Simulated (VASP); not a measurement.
# PbS (Fm-3m) in VASP: single point with LDA

Aim: the single point of PbS with LDA.

Everything below comes from runs of VASP 6.6.1. Logs are shortened: lines on timing, memory, paths and dates and some standing lists are left out, and cuts for length are marked.

**1. The cell of the first run**

Symmetry: Fm-3m, No. 225, cubic system. Conventional cell: a = 5.845 Å, b = 5.845 Å, c = 5.845 Å, α = 90.00°, β = 90.00°, γ = 90.00°. Within 3.8 Å of Pb (site symmetry m-3m) lie 6 S at 2.92 Å. Within 3.8 Å of S (site symmetry m-3m) lie 6 Pb at 2.92 Å.

**2. Single point, LDA**

File INCAR:

```
PREC = Accurate
ENCUT = 500
EDIFF = 1E-6
ISMEAR = 0
SIGMA = 0.01
LREAL = F
LASPH = T
NELM = 120
ALGO = Normal
ISIF = 2
LWAVE = F
LCHARG = F
NBANDS = 17
GGA_COMPAT = F
```

File KPOINTS:

```
Automatic mesh
0
Gamma
  6 6 6
```

File POSCAR:

```
PbS
1.0
    4.1329257245      0.0000000000      0.0000000000
    2.0664628623      3.5792186694      0.0000000000
    2.0664628623      1.1930728898      3.3745197233
Pb S
1 1
Direct
    0.0000000000      0.0000000000      0.0000000000
    0.5000000000      0.5000000000      0.5000000000
```

Potentials or basis: VASP PAW LDA potentials, release 64 (Pb_d, S).

Launch:

```sh
$ cat potpaw_LDA.64/Pb_d/POTCAR potpaw_LDA.64/S/POTCAR > POTCAR
$ mpirun -np 1 vasp_std > vasp.out
```

OUTCAR:

```text
PREC = Accurate
   ENCUT = 500
   EDIFF = 1E-6
   ISMEAR = 0
   LREAL = F
   LASPH = T
   NELM = 120
   ISIF = 2

 ion  position               nearest neighbor table
   1  0.000  0.000  0.000-   2 2.92   2 2.92   2 2.92   2 2.92   2 2.92   2 2.92
   2  0.500  0.500  0.500-   1 2.92   1 2.92   1 2.92   1 2.92   1 2.92   1 2.92

  LATTYP: Found a face centered cubic cell.
 ALAT       =     5.8448396119

  Lattice vectors:

 A1 = (   4.1329257245,   0.0000000000,   0.0000000000)
 A2 = (   2.0664628623,   3.5792186694,   0.0000000000)
 A3 = (   2.0664628623,   1.1930728898,   3.3745197233)

Analysis of symmetry for initial positions (statically):
=====================================================================
 Subroutine PRICEL returns:
 Original cell was already a primitive cell.

 Routine SETGRP: Setting up the symmetry group for a
 face centered cubic supercell.

 Subroutine GETGRP returns: Found 48 space group operations
 (whereof 48 operations were pure point group operations)
 out of a pool of 48 trial point group operations.

The static configuration has the point symmetry O_h .

Analysis of symmetry for dynamics (positions and initial velocities):
=====================================================================
 Subroutine PRICEL returns:
 Original cell was already a primitive cell.

 Routine SETGRP: Setting up the symmetry group for a
 face centered cubic supercell.

 Subroutine GETGRP returns: Found 48 space group operations
 (whereof 48 operations were pure point group operations)
 out of a pool of 48 trial point group operations.

The dynamic configuration has the point symmetry O_h .

 Subroutine INISYM returns: Found 48 space group operations
 (whereof 48 operations are pure point group operations),
 and found     1 'primitive' translations

----------------------------------------------------------------------------------------

                                     Primitive cell

  volume of cell :      49.9181

  direct lattice vectors                    reciprocal lattice vectors
     4.132925724  0.000000000  0.000000000     0.241959345 -0.139695293 -0.098779489
     2.066462862  3.579218669  0.000000000     0.000000000  0.279390586 -0.098779489
     2.066462862  1.193072890  3.374519723     0.000000000  0.000000000  0.296338467

  length of vectors
     4.132925724  4.132925725  4.132925725     0.296338467  0.296338467  0.296338467

  position of ions in fractional coordinates (direct lattice)
     0.000000000  0.000000000  0.000000000
     0.500000000  0.500000000  0.500000000

  ion indices of the primitive-cell ions
   primitive index   ion index
                 1           1
                 2           2

----------------------------------------------------------------------------------------

 KPOINTS: Automatic mesh

Automatic generation of k-mesh.
 Grid dimensions read from file:
 generate k-points for:    6    6    6

 Generating k-lattice:

  Cartesian coordinates                     Fractional coordinates (reciprocal lattice)
     0.040326557 -0.023282549 -0.016463248     0.166666667 -0.000000000 -0.000000000
     0.000000000  0.046565098 -0.016463248     0.000000000  0.166666667 -0.000000000
     0.000000000  0.000000000  0.049389744     0.000000000  0.000000000  0.166666667

  Length of vectors
     0.049389744  0.049389744  0.049389744

  Shift w.r.t. Gamma in fractional coordinates (k-lattice)
     0.000000000  0.000000000  0.000000000

 Subroutine IBZKPT returns following result:
 ===========================================

 Found     16 irreducible k-points:

 Following reciprocal coordinates:
            Coordinates               Weight
  0.000000  0.000000  0.000000      1.000000
  0.166667  0.000000 -0.000000      8.000000
  0.333333  0.000000 -0.000000      8.000000
  0.500000  0.000000  0.000000      4.000000
  0.166667  0.166667 -0.000000      6.000000
  0.333333  0.166667  0.000000     24.000000
[... 8 lines left out ...]
 -0.333333  0.333333  0.166667     24.000000
 -0.333333  0.500000  0.166667     12.000000
   k-points           NKPTS =     16   k-points in BZ     NKDIM =     16   number of bands    NBANDS=     17
   number of dos      NEDOS =    301   number of ions     NIONS =      2
   total plane-waves  NPLWV =  27000
   dimension x,y,z NGX =    30 NGY =   30 NGZ =   30
   dimension x,y,z NGXF=    60 NGYF=   60 NGZF=   60
   ions per type =               1   1
   NGX,Y,Z   is equivalent  to a cutoff of  12.07, 12.07, 12.07 a.u.
   NGXF,Y,Z  is equivalent  to a cutoff of  24.13, 24.13, 24.13 a.u.
 SYSTEM =  unknown system
   PREC   = accura    normal or accurate (medium, high low for compatibility)
   ISTART =      0    job   : 0-new  1-cont  2-samecut
   ICHARG =      2    charge: 1-file 2-atom 10-const
   ISPIN  =      1    spin polarized calculation?
   LNONCOLLINEAR =      F non collinear calculations
   LSORBIT =      F    spin-orbit coupling
   LASPH  =      T    aspherical Exc in radial PAW
   ENCUT  =  500.0 eV  36.75 Ry    6.06 a.u.   7.54  7.54  7.54*2*pi/ulx,y,z
   NELM   =    120;   NELMIN=  2; NELMDL= -5     # of ELM steps
   EDIFF  = 0.1E-05   stopping-criterion for ELM
   LREAL  =      F    real-space projection
   EDIFFG = 0.1E-04   stopping-criterion for IOM
   NSW    =      0    number of steps for IOM
   IBRION =     -1    ionic relax: 0-MD 1-quasi-New 2-CG
   NFREE  =      0    steps in history (QN), initial steepest desc. (CG)
   ISIF   =      2    stress and relaxation
   ISYM   =      2    0-nonsym 1-usesym 2-fastsym
   POTIM  = 0.5000    time-step for ionic-motion
   TEBEG  =    0.0;   TEEND  =   0.0 temperature during run
   PSTRESS=    0.0 pullay stress
   NELECT =      20.0000    total number of electrons
   NUPDOWN=      -1.0000    fix difference up-down
   EMIN   =  10.00;   EMAX   =-10.00  energy-range for DOS
   EFERMI =   0.00;   METHOD = LEGACY
   ISMEAR =     0;   SIGMA  =   0.01  broadening in eV -4-tet -1-fermi 0-gaus
   EFERMI_NEDOS =   21; number of points for ismear=-14 and -15
   IALGO  =     38    algorithm
   IMIX   =      4    mixing-type and parameters
     AMIX     =   0.40;   BMIX     =  1.00
     AMIX_MAG =   1.60;   BMIX_MAG =  1.00
  volume/ion in A,a.u.               =      24.96       168.43
  Fermi-wavevector in a.u.,A,eV,Ry     =   1.206884  2.280680 19.817827  1.456569
  Thomas-Fermi vector in A             =   2.342538
   LORBIT       =      0    0 simple, 1 ext, 2 COOP (PROOUT), +10 PAW based schemes
   GGA     = CA    functional components
   LHFCALC =     F    Hartree Fock is set to
   AEXX    =    0.0000 exact exchange contribution
   IVDW    =     0    specifies the selected vdW correction
   LEPSILON=     F    determine dielectric tensor
   LRPA    =     F    only Hartree local field effects (RPA)
 non-spin polarized calculation
 Gauss-broadening in eV      SIGMA  =   0.01
  energy-cutoff  :      500.00
  volume of cell :       49.92
 maximum number of plane-waves:      1303
   NGX = 15   NGY = 15   NGZ = 15

 number of electron      19.9999997 magnetization

 Free energy of the ion-electron system (eV)
  ---------------------------------------------------
  ext. energy  EPLUGINS =         0.00000000
  ---------------------------------------------------
  free energy    TOTEN  =       -10.00149100 eV

  energy without entropy =      -10.00148610  energy(sigma->0) =      -10.00148855

 E-fermi :   6.2694     XC(G=0): -10.2326

 val. band max:        6.2500169083   @ k =   0.5000   0.0000   0.0000
 cond. band min:       6.2887642802   @ k =   0.5000   0.0000   0.0000
 fundamental gap:      0.0387473719
 Fermi energy:         6.2693905939

 k-point     1 :       0.0000    0.0000    0.0000
  band No.  band energies     occupation
      1     -10.6623      2.00000
      2     -10.6623      2.00000
      3     -10.6623      2.00000
      4     -10.6549      2.00000
      5     -10.6549      2.00000
      6      -7.7897      2.00000
[... 9 lines left out ...]
     16      12.7280      0.00000
     17      14.4972      0.00000

 k-point     2 :       0.1667    0.0000   -0.0000
  band No.  band energies     occupation
      1     -10.6662      2.00000
      2     -10.6662      2.00000
      3     -10.6613      2.00000
      4     -10.6467      2.00000
      5     -10.6467      2.00000
      6      -7.5334      2.00000
[... 9 lines left out ...]
     16      13.3619      0.00000
     17      16.5389      0.00000

 k-point     3 :       0.3333    0.0000   -0.0000
  band No.  band energies     occupation
      1     -10.6848      2.00000
      2     -10.6848      2.00000
      3     -10.6603      2.00000
      4     -10.6191      2.00000
      5     -10.6191      2.00000
      6      -6.8709      2.00000
[... 9 lines left out ...]
     16      14.7984      0.00000
     17      18.5290      0.00000

 k-point     4 :       0.5000    0.0000    0.0000
  band No.  band energies     occupation
      1     -10.6942      2.00000
      2     -10.6942      2.00000
      3     -10.6604      2.00000
      4     -10.6051      2.00000
      5     -10.6051      2.00000
      6      -6.3858      2.00000
[... 9 lines left out ...]
     16      16.2047      0.00000
     17      16.7288      0.00000
[... 183 lines left out ...]
      1     -10.7555      2.00000
      2     -10.6642      2.00000
      3     -10.6594      2.00000
      4     -10.6155      2.00000
      5     -10.6079      2.00000
      6      -6.3272      2.00000
[... 9 lines left out ...]
     16      16.7712      0.00000
     17      17.1821      0.00000

 k-point    15 :      -0.3333    0.3333    0.1667
  band No.  band energies     occupation
      1     -10.7692      2.00000
      2     -10.6649      2.00000
      3     -10.6414      2.00000
      4     -10.6360      2.00000
      5     -10.5968      2.00000
      6      -5.9719      2.00000
[... 9 lines left out ...]
     16      17.5484      0.00000
     17      17.9551      0.00000

 k-point    16 :      -0.3333    0.5000    0.1667
  band No.  band energies     occupation
      1     -10.8117      2.00000
      2     -10.6691      2.00000
      3     -10.6443      2.00000
      4     -10.6157      2.00000
      5     -10.5876      2.00000
      6      -5.8325      2.00000
[... 9 lines left out ...]
     16      18.1275      0.00000
     17      18.4291      0.00000

------------------------ aborting loop because EDIFF is reached ----------------------------------------

  FORCE on cell =-STRESS in cart. coord.  units (eV):
  Direction    XX          YY          ZZ          XY          YZ          ZX
  --------------------------------------------------------------------------------------
  -------------------------------------------------------------------------------------
  Total        0.0163523      0.0163523      0.0163523      0.0000000     -0.0000000      0.0000000
  in kB        0.5248454      0.5248454      0.5248454      0.0000000     -0.0000000      0.0000000
  external PRESSURE =       0.5248454 kB  Pullay stress =       0.0000000 kB

 VOLUME and BASIS-vectors are now :
 -----------------------------------------------------------------------------
  energy-cutoff  :      500.00
  volume of cell :       49.92
      direct lattice vectors                 reciprocal lattice vectors
     4.132925724  0.000000000  0.000000000     0.241959345 -0.139695293 -0.098779489
     2.066462862  3.579218669  0.000000000     0.000000000  0.279390586 -0.098779489
     2.066462862  1.193072890  3.374519723     0.000000000  0.000000000  0.296338467

 POSITION                                       TOTAL-FORCE (eV/Angst)
 -----------------------------------------------------------------------------------
      0.00000      0.00000      0.00000        -0.000000     -0.000000      0.000000
      4.13293      2.38615      1.68726         0.000000      0.000000      0.000000
 -----------------------------------------------------------------------------------
    total drift:                                0.000000     -0.000000     -0.000000

  FREE ENERGIE OF THE ION-ELECTRON SYSTEM (eV)
  ---------------------------------------------------
  free  energy   TOTEN  =       -10.0014910016 eV

  energy  without entropy=      -10.0014861040  energy(sigma->0) =      -10.00148855
```

It took 9 s on 1 thread of Intel Xeon 8481C, shared host; peak memory 0.15 GiB.

Results:

| Property | Result |
| --- | --- |
| Free energy | -10.0015 eV |
| Pressure | 0.1 GPa |
| Band gap on the k mesh | 0.04 eV |

Levels at points of the mesh, in eV from the valence-band top:
| k point | band 6 | band 7 | band 8 | band 9 | band 10 | band 11 | band 12 | band 13 | band 14 | band 15 |
| --- | --- | --- | --- | --- | --- | --- | --- | --- | --- | --- |
| (0.00, 0.00, 0.00) | -14.04 | -6.05 | -2.44 | -2.44 | -2.44 | 5.15 | 5.15 | 5.15 | 6.48 | 6.48 |
| (0.50, 0.00, 0.00) | -12.64 | -9.26 | -2.00 | -2.00 | 0.00 | 0.04 | 1.68 | 1.68 | 8.47 | 9.95 |
| (0.50, 0.50, 0.00) | -12.12 | -7.40 | -5.70 | -3.81 | -3.81 | 3.48 | 5.56 | 5.68 | 5.68 | 11.17 |

Caveat: spin-orbit coupling is left out, which moves the levels of the heavy elements. A k mesh can miss the band edges.
